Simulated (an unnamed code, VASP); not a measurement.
## Fe: VASP beside the unnamed code

```xyz
8
Lattice="4.4376 0.0000 0.0000 0.0000 4.4376 0.0000 0.0000 0.0000 4.4376" Properties=species:S:1:pos:R:3 pbc="T T T"
Fe    0.0000    4.4376    0.0000
Fe    2.2188    2.2188    2.2188
Fe    1.1094    4.4376    2.2188
Fe    3.3282    0.0000    2.2188
Fe    2.2188    1.1094    4.4376
Fe    2.2188    3.3282    0.0000
Fe    4.4376    2.2188    1.1094
Fe    4.4376    2.2188    3.3282
```

Alike in both runs: functional BLYP; k mesh 6 × 6 × 6; occupations fermi-dirac, width 0.1 eV; no spin polarisation.

The unnamed code relaxed the structure, and its values are those at the end. VASP's run is a single point on that final structure, the one shown.

|  | VASP | unnamed code |
| --- | --- | --- |
| version | VASP 6.6.1 | unnamed code |
| potentials or method | VASP PAW PBE potentials, release 64 (Fe) | plane waves (420 eV) with PAW, scalar-relativistic |
| plane-wave cutoff (eV) | 520 | 420 |
| valence electrons in the cell | 64 | 128 |

|  | VASP | unnamed code | unnamed code less VASP |
| --- | --- | --- | --- |
| pressure (GPa) | 0.0 | 0.0 | -0.01 |

VASP's potentials were made for PBE, not for BLYP. VASP's potentials hold 64 valence electrons a cell and the unnamed code's 128, so a difference there can come from the potentials and not from the codes.

How long it took:

- unnamed code: 16 s of wall time on 4 threads of an Arm Neoverse V1, started by `dft run input.yaml --threads 4 --pin off --max-ram 8192MiB --backend cpu --events-out ev --progress --plain --runs-dir out`.

Each run was timed once on a shared host, so it is rough. The unnamed code's time covers its whole relaxation, of 7 steps. The unnamed code was a development build.
